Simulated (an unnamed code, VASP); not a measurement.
C: VASP beside the unnamed code

```
CELL_PARAMETERS angstrom
1.23925 0.71548 3.31022
-1.23925 0.71548 3.31022
0.00000 -1.43096 3.31022
ATOMIC_POSITIONS crystal
C 0.16658 0.16658 0.16658
C 0.83342 0.83342 0.83342
```

Change from the starting cell: mode 5 frozen in at +0.000 Å, equal normal strain along x, y and z +0.0083.

Alike in both runs: task single point; functional PBEsol; dispersion D3(BJ); k mesh 15 × 15 × 15; occupations gaussian, width 0.05 eV; no spin polarisation.

```csv
,VASP,unnamed code
version,VASP 6.6.1,unnamed code
potentials or method,"VASP PAW PBE potentials, release 64 (C)","scalar-relativistic, plane waves, PAW"
plane-wave cutoff (eV),520,520
valence electrons in the cell,8,8
```

VASP gave:

* gap on the k mesh at the Fermi level (eV): 0.73
* least direct gap on the mesh (eV): 0.73
* pressure (GPa): -6.5
* traceless stress, the component that is largest in VASP (GPa): 6.11

Question: Which values does the unnamed code return?

Answer: gap on the k mesh at the Fermi level (eV): 0.73; least direct gap on the mesh (eV): 0.73; pressure (GPa): -7.2; traceless stress, the component that is largest in VASP (GPa): 6.91.

VASP's potentials were made for PBE, not for PBEsol, and the unnamed code warns of the same on its side.

Time and hardware:

|  | VASP | unnamed code |
| --- | --- | --- |
| wall time | not given | 3.6 s |
| run on | 1 core | 1 thread |
| processor | Intel Xeon 6975P-C (Granite Rapids) | AMD EPYC 7R43 (Zen 3) |
| launch command | `mpirun -np 1 vasp_std > vasp.out` | `dft run input.yaml --threads 1 --pin off --max-ram 2048MiB --backend cpu --events-out ev --progress --plain --runs-dir out` |

Each time is that of a single run on a shared host, so it is rough. A time includes anything else that the run computed. The unnamed code was a development build. These times show the scale of the cost.
